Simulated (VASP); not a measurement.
# Be2ZnO3 (P3m1) in VASP: a series of runs

The runs below take Be2ZnO3 through relaxation of cell and atoms, single point, with PBE.

Program: VASP 6.6.1. These are calculated values, not measurements. Logs are shortened: lines on timing, memory, paths and dates and some standing lists are left out, and cuts for length are marked.

### 1 The cell of the first run

Symmetry: P3m1, No. 156, trigonal system. Conventional cell: a = 2.930 Å, b = 2.930 Å, c = 7.180 Å, α = 90.00°, β = 90.00°, γ = 120.00°. Within 2.2 Å of Be (site symmetry 3m) lie 4 O at 1.65 to 1.81 Å. Within 2.2 Å of Be (site symmetry 3m) lie 4 O at 1.65 to 1.79 Å. Within 2.4 Å of Zn (site symmetry 3m) lie 4 O at 1.84 to 1.94 Å. O (site symmetry 3m) has 4 Be at 1.65 to 1.79 Å within 2.2 Å. O (site symmetry 3m) has 1 Be at 1.65 Å and 3 Zn at 1.84 Å within 2.2 Å. Within 2.4 Å of O (site symmetry 3m) lie 3 Be at 1.81 Å and 1 Zn at 1.94 Å.

### 2 Relaxation of cell and atoms, PBE

INCAR

```
SYSTEM = Be2ZnO3
ALGO = Normal
EDIFF = 1E-7
EDIFFG = -0.08
ENCUT = 600
GGA = PE
GGA_COMPAT = .False.
IBRION = 2
ISIF = 3
ISMEAR = 0
LASPH = .True.
LCHARG = .False.
LREAL = .False.
LWAVE = .False.
NELM = 120
NELMIN = 4
NSW = 36
PREC = Accurate
SIGMA = 0.15
```

KPOINTS

```
k-points
0
Gamma
  5 5 2
  0 0 0
```

POSCAR

```
Be2ZnO3
1.0
    2.9300000000      0.0000000000      0.0000000000
   -1.4650000000      2.5374544300      0.0000000000
    0.0000000000      0.0000000000      7.1800000000
Be Zn O
2 1 3
Direct
    0.3333333300      0.6666666700      0.3600000000
    0.6666666700      0.3333333300      0.6700000000
    0.0000000000      0.0000000000      0.0000000000
    0.3333333300      0.6666666700      0.5900000000
    0.6666666700      0.3333333300      0.9000000000
    0.0000000000      0.0000000000      0.2700000000
```

Potentials or basis: VASP PAW PBE potentials, release 64 (Be, Zn, O).

Launch:

```sh
$ cat potpaw_PBE.64/Be/POTCAR potpaw_PBE.64/Zn/POTCAR potpaw_PBE.64/O/POTCAR > POTCAR
$ mpirun -np 1 vasp_std > vasp.out
```

OUTCAR:

```text
SYSTEM = Be2ZnO3
   EDIFF = 1E-7
   EDIFFG = -0.08
   ENCUT = 600
   GGA = PE
   IBRION = 2
   ISIF = 3
   ISMEAR = 0
   LASPH = .True.
   LREAL = .False.
   NELM = 120
   NELMIN = 4
   NSW = 36
   PREC = Accurate

 ion  position               nearest neighbor table
   1  0.333  0.667  0.360-   4 1.65   6 1.81   6 1.81   6 1.81
   2  0.667  0.333  0.670-   5 1.65   4 1.79   4 1.79   4 1.79
   3  0.000  0.000  0.000-   5 1.84   5 1.84   5 1.84   6 1.94
   4  0.333  0.667  0.590-   1 1.65   2 1.79   2 1.79   2 1.79
   5  0.667  0.333  0.900-   2 1.65   3 1.84   3 1.84   3 1.84
   6  0.000  0.000  0.270-   1 1.81   1 1.81   1 1.81   3 1.94

  LATTYP: Found a hexagonal cell.
 ALAT       =     2.9300000000
 C/A-ratio  =     2.4505119454

  Lattice vectors:

 A1 = (   2.9300000000,   0.0000000000,   0.0000000000)
 A2 = (  -1.4650000000,   2.5374544300,   0.0000000000)
 A3 = (   0.0000000000,   0.0000000000,   7.1800000000)

Analysis of symmetry for initial positions (statically):
=====================================================================
 Subroutine PRICEL returns:
 Original cell was already a primitive cell.

 Routine SETGRP: Setting up the symmetry group for a
 hexagonal supercell.

 Subroutine GETGRP returns: Found  6 space group operations
 (whereof  6 operations were pure point group operations)
 out of a pool of 24 trial point group operations.

The static configuration has the point symmetry C_3v.

Analysis of symmetry for dynamics (positions and initial velocities):
=====================================================================
 Subroutine PRICEL returns:
 Original cell was already a primitive cell.

 Routine SETGRP: Setting up the symmetry group for a
 hexagonal supercell.

 Subroutine GETGRP returns: Found  6 space group operations
 (whereof  6 operations were pure point group operations)
 out of a pool of 24 trial point group operations.

The dynamic configuration has the point symmetry C_3v.

 Subroutine INISYM returns: Found  6 space group operations
 (whereof  6 operations are pure point group operations),
 and found     1 'primitive' translations

----------------------------------------------------------------------------------------

                                     Primitive cell

  volume of cell :      53.3814

  direct lattice vectors                    reciprocal lattice vectors
     2.930000000  0.000000000  0.000000000     0.341296928  0.197047874  0.000000000
    -1.465000000  2.537454430  0.000000000     0.000000000  0.394095747  0.000000000
     0.000000000  0.000000000  7.180000000     0.000000000  0.000000000  0.139275766

  length of vectors
     2.930000000  2.929999997  7.180000000     0.394095747  0.394095747  0.139275766

  position of ions in fractional coordinates (direct lattice)
     0.333333330  0.666666670  0.360000000
     0.666666670  0.333333330  0.670000000
     0.000000000  0.000000000  0.000000000
     0.333333330  0.666666670  0.590000000
     0.666666670  0.333333330  0.900000000
     0.000000000  0.000000000  0.270000000

  ion indices of the primitive-cell ions
   primitive index   ion index
                 1           1
                 2           2
                 3           3
                 4           4
                 5           5
                 6           6

----------------------------------------------------------------------------------------

 KPOINTS: k-points

Automatic generation of k-mesh.
 Grid dimensions read from file:
 generate k-points for:    5    5    2

 Generating k-lattice:

  Cartesian coordinates                     Fractional coordinates (reciprocal lattice)
     0.068259386  0.039409575  0.000000000     0.200000000  0.000000000  0.000000000
     0.000000000  0.078819149  0.000000000     0.000000000  0.200000000  0.000000000
     0.000000000  0.000000000  0.069637883     0.000000000  0.000000000  0.500000000

  Length of vectors
     0.078819149  0.078819149  0.069637883

  Shift w.r.t. Gamma in fractional coordinates (k-lattice)
     0.000000000  0.000000000  0.000000000

 Subroutine IBZKPT returns following result:
 ===========================================

 Found     10 irreducible k-points:

 Following reciprocal coordinates:
            Coordinates               Weight
  0.000000  0.000000  0.000000      1.000000
  0.200000  0.000000  0.000000      6.000000
  0.400000  0.000000  0.000000      6.000000
  0.200000  0.200000  0.000000      6.000000
  0.400000  0.200000  0.000000      6.000000
  0.000000  0.000000  0.500000      1.000000
  0.200000  0.000000  0.500000      6.000000
  0.400000  0.000000  0.500000      6.000000
  0.200000  0.200000  0.500000      6.000000
  0.400000  0.200000  0.500000      6.000000
   k-points           NKPTS =     10   k-points in BZ     NKDIM =     10   number of bands    NBANDS=     21
   number of dos      NEDOS =    301   number of ions     NIONS =      6
   total plane-waves  NPLWV =  34560
   dimension x,y,z NGX =    24 NGY =   24 NGZ =   60
   dimension x,y,z NGXF=    48 NGYF=   48 NGZF=  120
   ions per type =               2   1   3
   NGX,Y,Z   is equivalent  to a cutoff of  13.62, 13.62, 13.89 a.u.
   NGXF,Y,Z  is equivalent  to a cutoff of  27.23, 27.23, 27.78 a.u.
 SYSTEM =  Be2ZnO3
   PREC   = accura    normal or accurate (medium, high low for compatibility)
   ISTART =      0    job   : 0-new  1-cont  2-samecut
   ICHARG =      2    charge: 1-file 2-atom 10-const
   ISPIN  =      1    spin polarized calculation?
   LNONCOLLINEAR =      F non collinear calculations
   LSORBIT =      F    spin-orbit coupling
   LASPH  =      T    aspherical Exc in radial PAW
   ENCUT  =  600.0 eV  44.10 Ry    6.64 a.u.   5.85  5.85 14.34*2*pi/ulx,y,z
   NELM   =    120;   NELMIN=  4; NELMDL= -5     # of ELM steps
   EDIFF  = 0.1E-06   stopping-criterion for ELM
   LREAL  =      F    real-space projection
   EDIFFG = -.8E-01   stopping-criterion for IOM
   NSW    =     36    number of steps for IOM
   IBRION =      2    ionic relax: 0-MD 1-quasi-New 2-CG
   NFREE  =      1    steps in history (QN), initial steepest desc. (CG)
   ISIF   =      3    stress and relaxation
   ISYM   =      2    0-nonsym 1-usesym 2-fastsym
   POTIM  = 0.5000    time-step for ionic-motion
   TEBEG  =    0.0;   TEEND  =   0.0 temperature during run
   PSTRESS=    0.0 pullay stress
   NELECT =      34.0000    total number of electrons
   NUPDOWN=      -1.0000    fix difference up-down
   EMIN   =  10.00;   EMAX   =-10.00  energy-range for DOS
   EFERMI =   0.00;   METHOD = LEGACY
   ISMEAR =     0;   SIGMA  =   0.15  broadening in eV -4-tet -1-fermi 0-gaus
   EFERMI_NEDOS =   21; number of points for ismear=-14 and -15
   IALGO  =     38    algorithm
   IMIX   =      4    mixing-type and parameters
     AMIX     =   0.40;   BMIX     =  1.00
     AMIX_MAG =   1.60;   BMIX_MAG =  1.00
  volume/ion in A,a.u.               =       8.90        60.04
  Fermi-wavevector in a.u.,A,eV,Ry     =   1.408546  2.661766 26.993983  1.984002
  Thomas-Fermi vector in A             =   2.530693
   LORBIT       =      0    0 simple, 1 ext, 2 COOP (PROOUT), +10 PAW based schemes
   GGA     = PE    functional components
   LHFCALC =     F    Hartree Fock is set to
   AEXX    =    0.0000 exact exchange contribution
   IVDW    =     0    specifies the selected vdW correction
   LEPSILON=     F    determine dielectric tensor
   LRPA    =     F    only Hartree local field effects (RPA)
 conjugate gradient relaxation of ions
 non-spin polarized calculation
 Gauss-broadening in eV      SIGMA  =   0.15
  energy-cutoff  :      600.00
  volume of cell :       53.38
 maximum number of plane-waves:      1811
 NGX is ok and might be reduce to    24

--------------------------------------- Ionic step        1  -------------------------------------------

 number of electron      33.9999993 magnetization

 Free energy of the ion-electron system (eV)
  ---------------------------------------------------
  ext. energy  EPLUGINS =         0.00000000
  ---------------------------------------------------
  free energy    TOTEN  =       -36.01748781 eV

  energy without entropy =      -36.01748781  energy(sigma->0) =      -36.01748781

------------------------ aborting loop because EDIFF is reached ----------------------------------------

  FORCE on cell =-STRESS in cart. coord.  units (eV):
  Direction    XX          YY          ZZ          XY          YZ          ZX
  --------------------------------------------------------------------------------------
  -------------------------------------------------------------------------------------
  Total        0.8362541      0.8362541     -0.2612017      0.0000000     -0.0000000      0.0000000
  in kB       25.0991224     25.0991224     -7.8396413      0.0000000     -0.0000000      0.0000000
  external PRESSURE =      14.1195345 kB  Pullay stress =       0.0000000 kB

 VOLUME and BASIS-vectors are now :
 -----------------------------------------------------------------------------
  energy-cutoff  :      600.00
  volume of cell :       53.38
      direct lattice vectors                 reciprocal lattice vectors
     2.930000000  0.000000000  0.000000000     0.341296928  0.197047874  0.000000000
    -1.465000000  2.537454430  0.000000000     0.000000000  0.394095747  0.000000000
     0.000000000  0.000000000  7.180000000     0.000000000  0.000000000  0.139275766

 POSITION                                       TOTAL-FORCE (eV/Angst)
 -----------------------------------------------------------------------------------
     -0.00000      1.69164      2.58480         0.000000      0.000000     -0.924473
      1.46500      0.84582      4.81060         0.000000      0.000000     -0.075941
      0.00000      0.00000      0.00000        -0.000000      0.000000      1.875342
     -0.00000      1.69164      4.23620        -0.000000     -0.000000      0.097518
      1.46500      0.84582      6.46200         0.000000      0.000000     -3.045999
      0.00000      0.00000      1.93860         0.000000      0.000000      2.073553
 -----------------------------------------------------------------------------------
    total drift:                                0.000003     -0.000001      0.000438
[... 230 lines left out ...]
 POSITION                                       TOTAL-FORCE (eV/Angst)
 -----------------------------------------------------------------------------------
     -0.00000      1.66057      2.61881        -0.000000      0.000000     -0.107307
      1.43810      0.83029      4.77720         0.000000     -0.000000      0.127822
      0.00000     -0.00000      0.11154         0.000000     -0.000000      0.041886
     -0.00000      1.66057      4.22988        -0.000000     -0.000000      0.024854
      1.43810      0.83029      6.37930        -0.000000      0.000000     -0.112258
      0.00000     -0.00000      2.08014         0.000000     -0.000000      0.025003
 -----------------------------------------------------------------------------------
    total drift:                                0.000002     -0.000000     -0.000493

  FREE ENERGIE OF THE ION-ELECTRON SYSTEM (eV)
  ---------------------------------------------------
  free  energy   TOTEN  =       -36.4701615882 eV

  energy  without entropy=      -36.4701615882  energy(sigma->0) =      -36.47016159

--------------------------------------- Ionic step        8  -------------------------------------------

 number of electron      34.0000000 magnetization

 Free energy of the ion-electron system (eV)
  ---------------------------------------------------
  ext. energy  EPLUGINS =         0.00000000
  ---------------------------------------------------
  free energy    TOTEN  =       -36.47149277 eV

  energy without entropy =      -36.47149277  energy(sigma->0) =      -36.47149277

 E-fermi :   3.8284     XC(G=0): -11.1271

 val. band max:        3.1835862187   @ k =   0.0000   0.0000   0.0000
 cond. band min:       5.5747636070   @ k =   0.0000   0.0000   0.0000
 fundamental gap:      2.3911773883
 Fermi energy:         3.8284179473

 k-point     1 :       0.0000    0.0000    0.0000
  band No.  band energies     occupation
      1     -15.8659      2.00000
      2     -15.1370      2.00000
      3     -14.6461      2.00000
      4      -3.7996      2.00000
      5      -2.6497      2.00000
      6      -2.6211      2.00000
[... 13 lines left out ...]
     20      10.5406      0.00000
     21      13.7779      0.00000

 k-point     2 :       0.2000    0.0000    0.0000
  band No.  band energies     occupation
      1     -15.5164      2.00000
      2     -14.8808      2.00000
      3     -14.4354      2.00000
      4      -3.4470      2.00000
      5      -2.9400      2.00000
      6      -2.4826      2.00000
[... 218 lines left out ...]
 VOLUME and BASIS-vectors are now :
 -----------------------------------------------------------------------------
  energy-cutoff  :      600.00
  volume of cell :       51.91
      direct lattice vectors                 reciprocal lattice vectors
     2.872432121 -0.000000000  0.000000000     0.348137034  0.200997011  0.000000000
    -1.436216060  2.487599184  0.000000000     0.000000000  0.401994021  0.000000000
     0.000000000 -0.000000000  7.264616682    -0.000000000 -0.000000000  0.137653512

 POSITION                                       TOTAL-FORCE (eV/Angst)
 -----------------------------------------------------------------------------------
     -0.00000      1.65840      2.62612        -0.000000     -0.000000      0.004691
      1.43622      0.82920      4.80114        -0.000000      0.000000     -0.032790
      0.00000     -0.00000      0.11572        -0.000000      0.000000     -0.040285
     -0.00000      1.65840      4.24463         0.000000      0.000000     -0.027661
      1.43622      0.82920      6.39601        -0.000000     -0.000000      0.076125
      0.00000     -0.00000      2.08466        -0.000000     -0.000000      0.019919
 -----------------------------------------------------------------------------------
    total drift:                                0.000002     -0.000001     -0.000702

  FREE ENERGIE OF THE ION-ELECTRON SYSTEM (eV)
  ---------------------------------------------------
  free  energy   TOTEN  =       -36.4714927680 eV

  energy  without entropy=      -36.4714927679  energy(sigma->0) =      -36.47149277

 reached required accuracy - stopping structural energy minimisation
```

It took 2 min on 1 thread of Intel Xeon (Emerald Rapids), shared host; peak memory 0.19 GiB.

What came out:

```
Free energy                           : -36.4715 eV
Relaxed volume                        : 8.65 Å³/atom
Relaxed cell                          : a = 2.872 Å, b = 2.872 Å, c = 7.265 Å, α = 90.00°, β = 90.00°, γ = 120.00°
Space group after relaxing (to 0.1 Å) : P3m1 (No. 156)
Energy gained by relaxing             : 75.7 meV/atom
Ionic steps                           : 8
Pressure after relaxing               : -0.2 GPa
Largest force after relaxing          : 0.076 eV/Å
Band gap on the k mesh                : 2.39 eV
```

Forces in eV/Å, atoms in the order of the input:
```
Be   0.000  0.000  0.005
Be   0.000  0.000 -0.033
Zn   0.000  0.000 -0.040
O    0.000  0.000 -0.028
O    0.000  0.000  0.076
O    0.000  0.000  0.020
```

Stress tensor (GPa, compression positive):
```
-0.27  0.00  0.00
 0.00 -0.27  0.00
 0.00  0.00  0.02
```

The path:
```
step  energy change (eV)  largest force (eV/Å)  pressure (GPa)  volume (Å³)
   1              0.0000                3.0460            1.41        53.38
   2             -0.2503                1.8736           -4.54        53.99
   3             -0.3130                1.0882           -3.31        53.80
   4             -0.4323                0.4038           -1.42        52.57
   5             -0.4459                0.3420           -0.33        52.02
   6             -0.4527                0.1265            0.21        51.87
   7             -0.4527                0.1278            0.21        51.86
   8             -0.4540                0.0761           -0.18        51.91
```

Final structure:
```yaml
crystal:
  lattice:
    - [2.87243, 0.00000, 0.00000]
    - [-1.43622, 2.48760, 0.00000]
    - [0.00000, 0.00000, 7.26462]
  atoms:
    - { symbol: Be, position: [0.33333, 0.66667, 0.36149] }
    - { symbol: Be, position: [0.66667, 0.33333, 0.66089] }
    - { symbol: Zn, position: [0.00000, 0.00000, 0.01593] }
    - { symbol: O, position: [0.33333, 0.66667, 0.58429] }
    - { symbol: O, position: [0.66667, 0.33333, 0.88043] }
    - { symbol: O, position: [0.00000, 0.00000, 0.28696] }
```

Levels at points of the mesh, in eV from the valence-band top:
```
           k point  band 13  band 14  band 15  band 16  band 17  band 18  band 19  band 20  band 21
(0.00, 0.00, 0.00)    -1.58    -1.58    -1.14     0.00     0.00     2.39     6.93     7.36    10.59
(0.00, 0.00, 0.50)    -2.17    -1.52    -1.52    -0.02    -0.02     2.99     5.95     8.42    10.04
```

Caveat: the k points lie up to 0.51 Å⁻¹ apart in the final cell; the relaxation stopped at a loose force limit of 0.08 eV/Å, so its end isn't a converged minimum.

### 3 Single point, PBE

This run uses another cell than the first one, of 8.61 Å³/atom.

INCAR

```
ALGO = Normal
EDIFF = 1E-6
ENCUT = 600
GGA = PE
GGA_COMPAT = F
ISIF = 2
ISMEAR = 0
LASPH = T
LCHARG = F
LREAL = F
LWAVE = F
NBANDS = 26
NELM = 120
PREC = Accurate
SIGMA = 0.1
```

KPOINTS

```
k-points
0
Gamma
  6 6 4
```

POSCAR

```
Be2ZnO3
1.0
    2.8696330001      0.0000000000      0.0000000000
   -1.4348165001      2.4851750777      0.0000000000
    0.0000000000      0.0000000000      7.2478903360
Be Zn O
2 1 3
Direct
    0.3333333333      0.6666666667      0.3615115495
    0.6666666667      0.3333333333      0.6606658361
    0.0000000000      0.0000000000      0.0154098253
    0.3333333333      0.6666666667      0.5842124541
    0.6666666667      0.3333333333      0.8813734088
    0.0000000000      0.0000000000      0.2868269262
```

Potentials or basis: VASP PAW PBE potentials, release 64 (Be, Zn, O).

Launch:

```sh
$ cat potpaw_PBE.64/Be/POTCAR potpaw_PBE.64/Zn/POTCAR potpaw_PBE.64/O/POTCAR > POTCAR
$ mpirun -np 1 vasp_std > vasp.out
```

Wall time 48 s (1 thread of Intel Xeon 8481C, shared host); peak memory 0.19 GiB.

The run converged. Its results:

```yaml
Free_energy: -36.4693 eV
Pressure: 0.8 GPa
Largest_force: 0.153 eV/Å
Band_gap_on_the_k_mesh: 2.44 eV
```

Forces on the atoms (eV/Å):
```
Be   0.000  0.000 -0.074
Be   0.000  0.000  0.032
Zn   0.000  0.000  0.100
O    0.000  0.000  0.040
O    0.000  0.000 -0.153
O    0.000  0.000  0.055
```

Stress tensor (GPa, compression positive):
```
0.63 0.00 0.00
0.00 0.63 0.00
0.00 0.00 1.10
```

Levels at points of the mesh, in eV from the valence-band top:
```csv
k point,band 14,band 15,band 16,band 17,band 18,band 19,band 20,band 21
"(0.00, 0.00, 0.00)",-1.61,-1.13,0.00,0.00,2.44,6.95,7.37,10.62
"(0.50, 0.00, 0.00)",-2.60,-2.42,-2.35,-0.87,4.89,7.13,8.04,9.59
"(0.00, 0.00, 0.50)",-1.56,-1.56,-0.02,-0.02,3.03,5.95,8.44,10.06
"(0.50, 0.00, 0.50)",-3.14,-2.59,-1.83,-0.76,5.62,6.57,7.20,10.14
```

Caveat: the k points lie up to 0.42 Å⁻¹ apart. A k mesh can miss the band edges.
